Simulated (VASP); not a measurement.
# Ti2C in VASP: notebook

Runs on Ti2C. Level: r2SCAN. Tasks: single point.

Program: VASP 6.6.1. These are calculated values, not measurements. Logs are shortened: lines on timing, memory, paths and dates and some standing lists are left out, and cuts for length are marked.

## (1) The cell of the first run

The structure is trigonal, space group R-3m (No. 166). The conventional cell has a = 3.081 Å, b = 3.081 Å, c = 14.441 Å, α = 90.00°, β = 90.00°, γ = 120.00°. Ti (site symmetry 3m) has 3 C at 2.11 Å within 2.8 Å. C (site symmetry -3m) has 6 Ti at 2.11 Å within 2.8 Å.

## (2) Single point, r2SCAN

The input, POSCAR:

```
Ti2C
1.0
    1.5406981810      0.8895225095      4.8137698526
   -1.5406981810      0.8895225095      4.8137698526
    0.0000000000     -1.7790450190      4.8137698526
Ti C
2 1
Direct
    0.2454978300      0.2454978300      0.2454978300
    0.7545021700      0.7545021700      0.7545021700
    0.5000000000      0.5000000000      0.5000000000
```

The input, INCAR.step1:

```
PREC = Accurate
ENCUT = 520
ISMEAR = 0
SIGMA = 0.1
LREAL = F
LASPH = T
NELM = 100
NBANDS = 21
GGA = PE
ALGO = Normal
EDIFF = 1E-4
LWAVE = T
LCHARG = F
```

The input, INCAR.step2:

```
PREC = Accurate
ENCUT = 520
EDIFF = 1E-6
ISMEAR = 0
SIGMA = 0.1
LREAL = F
LASPH = T
NELM = 100
ALGO = Normal
ISIF = 2
LWAVE = F
LCHARG = F
METAGGA = R2SCAN
LMIXTAU = T
NBANDS = 21
ISTART = 1
```

The input, KPOINTS:

```
Automatic mesh
0
Gamma
  6 6 6
  0.5 0.5 0.5
```

Potentials or basis: VASP PAW PBE potentials, release 64 (Ti_sv, C).

On the command line:

```
> cat potpaw_PBE.64/Ti_sv/POTCAR potpaw_PBE.64/C/POTCAR > POTCAR
> cp INCAR.step1 INCAR
> mpirun -np 1 vasp_std > vasp.out
> cp INCAR.step2 INCAR
> mpirun -np 1 vasp_std > vasp.out
```

OUTCAR:

```text
PREC = Accurate
   ENCUT = 520
   EDIFF = 1E-6
   ISMEAR = 0
   LREAL = F
   LASPH = T
   NELM = 100
   ISIF = 2
   METAGGA = R2SCAN
   ISTART = 1

 ion  position               nearest neighbor table
   1  0.245  0.245  0.245-   3 2.11   3 2.11   3 2.11   2 2.89   2 2.89   2 2.89
   2  0.755  0.755  0.755-   3 2.11   3 2.11   3 2.11   1 2.89   1 2.89   1 2.89
   3  0.500  0.500  0.500-   1 2.11   2 2.11   1 2.11   1 2.11   2 2.11   2 2.11

  LATTYP: Found a trigonal (rhomboedric) cell.
 ALAT       =     5.1319958470
 COS(alpha) =     0.8197428324

  Lattice vectors:

 A1 = (   1.5406981810,   0.8895225095,   4.8137698526)
 A2 = (  -1.5406981810,   0.8895225095,   4.8137698526)
 A3 = (   0.0000000000,  -1.7790450190,   4.8137698526)

Analysis of symmetry for initial positions (statically):
=====================================================================
 Subroutine PRICEL returns:
 Original cell was already a primitive cell.

 Routine SETGRP: Setting up the symmetry group for a
 trigonal (rhombohedral) supercell.

 Subroutine GETGRP returns: Found 12 space group operations
 (whereof 12 operations were pure point group operations)
 out of a pool of 12 trial point group operations.

The static configuration has the point symmetry D_3d.

Analysis of symmetry for dynamics (positions and initial velocities):
=====================================================================
 Subroutine PRICEL returns:
 Original cell was already a primitive cell.

 Routine SETGRP: Setting up the symmetry group for a
 trigonal (rhombohedral) supercell.

 Subroutine GETGRP returns: Found 12 space group operations
 (whereof 12 operations were pure point group operations)
 out of a pool of 12 trial point group operations.

The dynamic configuration has the point symmetry D_3d.

 Subroutine INISYM returns: Found 12 space group operations
 (whereof 12 operations are pure point group operations),
 and found     1 'primitive' translations

----------------------------------------------------------------------------------------

                                     Primitive cell

  volume of cell :      39.5832

  direct lattice vectors                    reciprocal lattice vectors
     1.540698181  0.889522510  4.813769853     0.324528195  0.187366441  0.069245798
    -1.540698181  0.889522510  4.813769853    -0.324528195  0.187366441  0.069245798
     0.000000000 -1.779045019  4.813769853     0.000000000 -0.374732882  0.069245798

  length of vectors
     5.131995847  5.131995847  5.131995847     0.381077044  0.381077044  0.381077044

  position of ions in fractional coordinates (direct lattice)
     0.245497830  0.245497830  0.245497830
     0.754502170  0.754502170  0.754502170
     0.500000000  0.500000000  0.500000000

  ion indices of the primitive-cell ions
   primitive index   ion index
                 1           1
                 2           2
                 3           3

----------------------------------------------------------------------------------------

 KPOINTS: Automatic mesh

Automatic generation of k-mesh.
 Grid dimensions read from file:
 generate k-points for:    6    6    6

 Generating k-lattice:

  Cartesian coordinates                     Fractional coordinates (reciprocal lattice)
     0.054088033  0.031227740  0.011540966     0.166666667  0.000000000  0.000000000
    -0.054088033  0.031227740  0.011540966     0.000000000  0.166666667  0.000000000
     0.000000000 -0.062455480  0.011540966     0.000000000  0.000000000  0.166666667

  Length of vectors
     0.063512841  0.063512841  0.063512841

  Shift w.r.t. Gamma in fractional coordinates (k-lattice)
     0.500000000  0.500000000  0.500000000

 Subroutine IBZKPT returns following result:
 ===========================================

 Found     28 irreducible k-points:

 Following reciprocal coordinates:
            Coordinates               Weight
  0.083333  0.083333  0.083333      2.000000
  0.250000  0.083333  0.083333      6.000000
  0.416667  0.083333  0.083333      6.000000
 -0.416667  0.083333  0.083333      6.000000
 -0.250000  0.083333  0.083333      6.000000
 -0.083333  0.083333  0.083333      6.000000
[... 16 lines left out ...]
  0.416667  0.416667  0.250000      6.000000
 -0.416667  0.416667  0.250000     12.000000
 [... further k-points ...]
   k-points           NKPTS =     28   k-points in BZ     NKDIM =     28   number of bands    NBANDS=     21
   number of dos      NEDOS =    301   number of ions     NIONS =      3
   total plane-waves  NPLWV =  64000
   dimension x,y,z NGX =    40 NGY =   40 NGZ =   40
   dimension x,y,z NGXF=    80 NGYF=   80 NGZF=   80
   ions per type =               2   1
   NGX,Y,Z   is equivalent  to a cutoff of  12.96, 12.96, 12.96 a.u.
   NGXF,Y,Z  is equivalent  to a cutoff of  25.92, 25.92, 25.92 a.u.
 SYSTEM =  unknown system
   PREC   = accura    normal or accurate (medium, high low for compatibility)
   ISTART =      1    job   : 0-new  1-cont  2-samecut
   ICHARG =      0    charge: 1-file 2-atom 10-const
   ISPIN  =      1    spin polarized calculation?
   LNONCOLLINEAR =      F non collinear calculations
   LSORBIT =      F    spin-orbit coupling
   LASPH  =      T    aspherical Exc in radial PAW
   ENCUT  =  520.0 eV  38.22 Ry    6.18 a.u.   9.54  9.54  9.54*2*pi/ulx,y,z
   NELM   =    100;   NELMIN=  2; NELMDL=  0     # of ELM steps
   EDIFF  = 0.1E-05   stopping-criterion for ELM
   LREAL  =      F    real-space projection
   EDIFFG = 0.1E-04   stopping-criterion for IOM
   NSW    =      0    number of steps for IOM
   IBRION =     -1    ionic relax: 0-MD 1-quasi-New 2-CG
   NFREE  =      0    steps in history (QN), initial steepest desc. (CG)
   ISIF   =      2    stress and relaxation
   ISYM   =      2    0-nonsym 1-usesym 2-fastsym
   POTIM  = 0.5000    time-step for ionic-motion
   TEBEG  =    0.0;   TEEND  =   0.0 temperature during run
   PSTRESS=    0.0 pullay stress
   NELECT =      28.0000    total number of electrons
   NUPDOWN=      -1.0000    fix difference up-down
   EMIN   =  10.00;   EMAX   =-10.00  energy-range for DOS
   EFERMI =   0.00;   METHOD = LEGACY
   ISMEAR =     0;   SIGMA  =   0.10  broadening in eV -4-tet -1-fermi 0-gaus
   EFERMI_NEDOS =   21; number of points for ismear=-14 and -15
   IALGO  =     38    algorithm
   IMIX   =      4    mixing-type and parameters
     AMIX     =   0.40;   BMIX     =  1.00
     AMIX_MAG =   1.60;   BMIX_MAG =  1.00
  volume/ion in A,a.u.               =      13.19        89.04
  Fermi-wavevector in a.u.,A,eV,Ry     =   1.458670  2.756487 28.949376  2.127719
  Thomas-Fermi vector in A             =   2.575328
   LORBIT       =      0    0 simple, 1 ext, 2 COOP (PROOUT), +10 PAW based schemes
   METAGGA = R2SCAN    functional components
   LHFCALC =     F    Hartree Fock is set to
   AEXX    =    0.0000 exact exchange contribution
   IVDW    =     0    specifies the selected vdW correction
   LEPSILON=     F    determine dielectric tensor
   LRPA    =     F    only Hartree local field effects (RPA)
 non-spin polarized calculation
 Gauss-broadening in eV      SIGMA  =   0.10
  energy-cutoff  :      520.00
  volume of cell :       39.58
 maximum number of plane-waves:      1082
 NGX is ok and might be reduce to    40
   NGX = 19   NGY = 19   NGZ = 19

 number of electron      28.0000004 magnetization

 Free energy of the ion-electron system (eV)
  ---------------------------------------------------
  ext. energy  EPLUGINS =         0.00000000
  ---------------------------------------------------
  free energy    TOTEN  =       -38.04569829 eV

  energy without entropy =      -38.03358539  energy(sigma->0) =      -38.03964184

 E-fermi :   8.5159     XC(G=0): -12.7223

 val. band max:        8.4735664236   @ k =  -0.4167   0.2500   0.0833
 cond. band min:       8.5360822927   @ k =  -0.4167   0.2500   0.2500
 fundamental gap:      0.0625158691
 Fermi energy:         8.5159053847

 k-point     1 :       0.0833    0.0833    0.0833
  band No.  band energies     occupation
      1     -50.6870      2.00000
      2     -50.5853      2.00000
      3     -26.2075      2.00000
      4     -25.6971      2.00000
      5     -25.6971      2.00000
      6     -25.6415      2.00000
[... 13 lines left out ...]
     20      11.5976      0.00000
     21      12.7663      0.00000

 k-point     2 :       0.2500    0.0833    0.0833
  band No.  band energies     occupation
      1     -50.6673      2.00000
      2     -50.5825      2.00000
      3     -26.1526      2.00000
      4     -25.7896      2.00000
      5     -25.7160      2.00000
      6     -25.7115      2.00000
[... 13 lines left out ...]
     20      11.9110      0.00000
     21      13.3509      0.00000

 k-point     3 :       0.4167    0.0833    0.0833
  band No.  band energies     occupation
      1     -50.6256      2.00000
      2     -50.5789      2.00000
      3     -26.0656      2.00000
      4     -25.9484      2.00000
      5     -25.8609      2.00000
      6     -25.7559      2.00000
[... 13 lines left out ...]
     20      12.0951      0.00000
     21      13.5572      0.00000

 k-point     4 :      -0.4167    0.0833    0.0833
  band No.  band energies     occupation
      1     -50.5995      2.00000
      2     -50.5822      2.00000
      3     -26.0763      2.00000
      4     -26.0219      2.00000
      5     -25.8576      2.00000
      6     -25.7975      2.00000
[... 13 lines left out ...]
     20      12.1283      0.00000
     21      12.2694      0.00000

 k-point     5 :      -0.2500    0.0833    0.0833
  band No.  band energies     occupation
      1     -50.6315      2.00000
      2     -50.5729      2.00000
      3     -26.0789      2.00000
      4     -25.9653      2.00000
      5     -25.8621      2.00000
      6     -25.7689      2.00000
[... 13 lines left out ...]
     20      11.8487      0.00000
     21      13.4965      0.00000

 k-point     6 :      -0.0833    0.0833    0.0833
  band No.  band energies     occupation
      1     -50.6708      2.00000
      2     -50.5789      2.00000
      3     -26.1722      2.00000
      4     -25.7840      2.00000
      5     -25.7258      2.00000
      6     -25.7167      2.00000
[... 13 lines left out ...]
     20      11.7225      0.00000
     21      13.0934      0.00000

 k-point     7 :       0.2500    0.2500    0.0833
  band No.  band energies     occupation
      1     -50.6647      2.00000
      2     -50.5851      2.00000
      3     -26.1431      2.00000
      4     -25.7998      2.00000
      5     -25.7327      2.00000
      6     -25.7232      2.00000
[... 13 lines left out ...]
     20      11.7835      0.00000
     21      13.2590      0.00000
[... 291 lines left out ...]
      1     -50.6559      2.00000
      2     -50.5941      2.00000
      3     -26.0949      2.00000
      4     -25.8073      2.00000
      5     -25.7550      2.00000
      6     -25.7038      2.00000
[... 13 lines left out ...]
     20      11.8568      0.00000
     21      13.8133      0.00000

 k-point    21 :      -0.4167    0.2500    0.2500
  band No.  band energies     occupation
      1     -50.6174      2.00000
      2     -50.5871      2.00000
      3     -26.0844      2.00000
      4     -25.9727      2.00000
      5     -25.8149      2.00000
      6     -25.7671      2.00000
[... 13 lines left out ...]
     20      12.2176      0.00000
     21      13.3762      0.00000

 k-point    22 :      -0.2500    0.2500    0.2500
  band No.  band energies     occupation
      1     -50.6041      2.00000
      2     -50.5775      2.00000
      3     -26.1178      2.00000
      4     -26.0731      2.00000
      5     -25.8204      2.00000
      6     -25.8043      2.00000
[... 13 lines left out ...]
     20      12.0724      0.00000
     21      12.3015      0.00000

 k-point    23 :       0.4167    0.4167    0.2500
  band No.  band energies     occupation
      1     -50.6522      2.00000
      2     -50.5977      2.00000
      3     -26.0780      2.00000
      4     -25.8521      2.00000
      5     -25.7286      2.00000
      6     -25.7018      2.00000
[... 13 lines left out ...]
     20      11.5023      0.00000
     21      13.6996      0.00000

 k-point    24 :      -0.4167    0.4167    0.2500
  band No.  band energies     occupation
      1     -50.6254      2.00000
      2     -50.5905      2.00000
      3     -26.0725      2.00000
      4     -25.9608      2.00000
      5     -25.8149      2.00000
      6     -25.7226      2.00000
[... 13 lines left out ...]
     20      12.0344      0.00000
     21      14.0157      0.00000

 [... further k-points ...]

------------------------ aborting loop because EDIFF is reached ----------------------------------------

  FORCE on cell =-STRESS in cart. coord.  units (eV):
  Direction    XX          YY          ZZ          XY          YZ          ZX
  --------------------------------------------------------------------------------------
  -------------------------------------------------------------------------------------
  Total       -0.0039181     -0.0039181      0.2319080      0.0000000     -0.0000000     -0.0000000
  in kB       -0.1585900     -0.1585900      9.3867510      0.0000000     -0.0000000     -0.0000000
  external PRESSURE =       3.0231903 kB  Pullay stress =       0.0000000 kB

 VOLUME and BASIS-vectors are now :
 -----------------------------------------------------------------------------
  energy-cutoff  :      520.00
  volume of cell :       39.58
      direct lattice vectors                 reciprocal lattice vectors
     1.540698181  0.889522510  4.813769853     0.324528195  0.187366441  0.069245798
    -1.540698181  0.889522510  4.813769853    -0.324528195  0.187366441  0.069245798
     0.000000000 -1.779045019  4.813769853     0.000000000 -0.374732882  0.069245798

 POSITION                                       TOTAL-FORCE (eV/Angst)
 -----------------------------------------------------------------------------------
      0.00000      0.00000      3.54531         0.000000      0.000000      0.013875
      0.00000      0.00000     10.89600         0.000000     -0.000000     -0.013875
      0.00000      0.00000      7.22065         0.000000      0.000000      0.000000
 -----------------------------------------------------------------------------------
    total drift:                                0.000000      0.000000     -0.000000

  FREE ENERGIE OF THE ION-ELECTRON SYSTEM (eV)
  ---------------------------------------------------
  free  energy   TOTEN  =       -38.0456982885 eV

  energy  without entropy=      -38.0335853948  energy(sigma->0) =      -38.03964184
```

Wall time 4.2 min (1 thread of Intel Xeon Platinum 8488C (Sapphire Rapids), shared host); peak memory 0.26 GiB.

Results:

```
Free energy            : -38.0457 eV
Pressure               : 0.3 GPa
Largest force          : 0.014 eV/Å
Band gap on the k mesh : zero (band 14 reaches 9.24 eV, above the bottom of band 15 at 8.30 eV)
```

Forces on the atoms (eV/Å):
```
Ti   0.000  0.000  0.014
Ti   0.000  0.000 -0.014
C    0.000  0.000  0.000
```

Stress tensor (GPa, compression positive):
```
-0.02  0.00  0.00
 0.00 -0.02  0.00
 0.00  0.00  0.94
```

Levels at points of the mesh, in eV from the Fermi level:
```
           k point  band 11  band 12  band 13  band 14  band 15  band 16  band 17  band 18
(0.08, 0.08, 0.08)    -2.80    -2.80    -2.35     0.57     0.57     1.07     1.94     1.94
```

Caveat: the k points lie up to 0.40 Å⁻¹ apart; the PAW data sets were made with another functional, which shifts forces and pressure a little.

## (3) Single point, r2SCAN

The input, POSCAR:

```
Ti2C
1.0
    1.4761162702      0.8900916085      4.8379157671
   -1.5716777868      0.9006490665      4.8665503638
   -0.0386377315     -1.7868934050      4.8515221397
Ti C
2 1
Direct
    0.2496913355      0.2362156932      0.2622527162
    0.7543698795      0.7512932255      0.7547876511
    0.5125052711      0.5061852794      0.4972614912
```

The input, INCAR.step1:

```
ALGO = Normal
EDIFF = 1E-4
ENCUT = 520
GGA = PE
ISMEAR = 0
LASPH = True
LCHARG = False
LREAL = False
LWAVE = True
NBANDS = 21
NELM = 80
PREC = Accurate
SIGMA = 0.1
```

The input, INCAR.step2:

```
ALGO = Normal
EDIFF = 1E-7
ENCUT = 520
ISIF = 2
ISMEAR = 0
ISTART = 1
LASPH = True
LCHARG = False
LMIXTAU = True
LREAL = False
LWAVE = False
METAGGA = R2SCAN
NBANDS = 21
NELM = 80
PREC = Accurate
SIGMA = 0.1
```

The input, KPOINTS:

```
k-points
0
Gamma
  4 4 4
```

Potentials or basis: VASP PAW PBE potentials, release 64 (Ti_sv, C).

On the command line:

```
> cat potpaw_PBE.64/Ti_sv/POTCAR potpaw_PBE.64/C/POTCAR > POTCAR
> cp INCAR.step1 INCAR
> mpirun -np 1 vasp_std > vasp.out
> cp INCAR.step2 INCAR
> mpirun -np 1 vasp_std > vasp.out
```

Run time: 6.5 min. Hardware: 1 thread of Intel Xeon Platinum 8488C (Sapphire Rapids), shared host; peak memory 0.25 GiB.

The run converged. Its results:

```yaml
Free_energy: -37.9836 eV
Pressure: -2.7 GPa
Largest_force: 0.861 eV/Å
Band_gap_on_the_k_mesh: zero (band 14 reaches 9.06 eV, above the bottom of band 15 at 8.54 eV)
```

Forces on the atoms (eV/Å):
```
Ti   0.119  0.537 -0.206
Ti  -0.120  0.057  0.829
C    0.001 -0.595 -0.623
```

Stress tensor (GPa, compression positive):
```
 1.74  0.25  1.34
 0.25 -3.86  1.15
 1.34  1.15 -5.94
```

Levels at points of the mesh, in eV from the Fermi level:
| k point | band 12 | band 13 | band 14 | band 15 | band 16 | band 17 |
| --- | --- | --- | --- | --- | --- | --- |
| (0.00, 0.00, 0.00) | -2.55 | -2.54 | 0.52 | 0.64 | 0.96 | 1.86 |
| (0.50, 0.00, 0.00) | -2.60 | -1.39 | -1.29 | 0.20 | 1.67 | 2.41 |
| (0.00, 0.50, 0.00) | -2.59 | -1.38 | -1.22 | 0.04 | 1.70 | 2.52 |
| (0.50, 0.50, 0.00) | -2.69 | -1.70 | -1.28 | 0.75 | 2.55 | 2.91 |
| (0.00, 0.00, 0.50) | -2.51 | -1.39 | -1.31 | 0.12 | 1.74 | 2.57 |
| (0.50, 0.00, 0.50) | -2.76 | -1.69 | -1.16 | 0.65 | 2.60 | 2.89 |
| (0.00, 0.50, 0.50) | -2.79 | -1.72 | -1.20 | 0.95 | 2.61 | 2.89 |
| (0.50, 0.50, 0.50) | -2.37 | -0.98 | -0.16 | 0.84 | 0.99 | 1.76 |

Caveat: the k points lie up to 0.61 Å⁻¹ apart; the PAW data sets were made with another functional, which shifts forces and pressure a little.
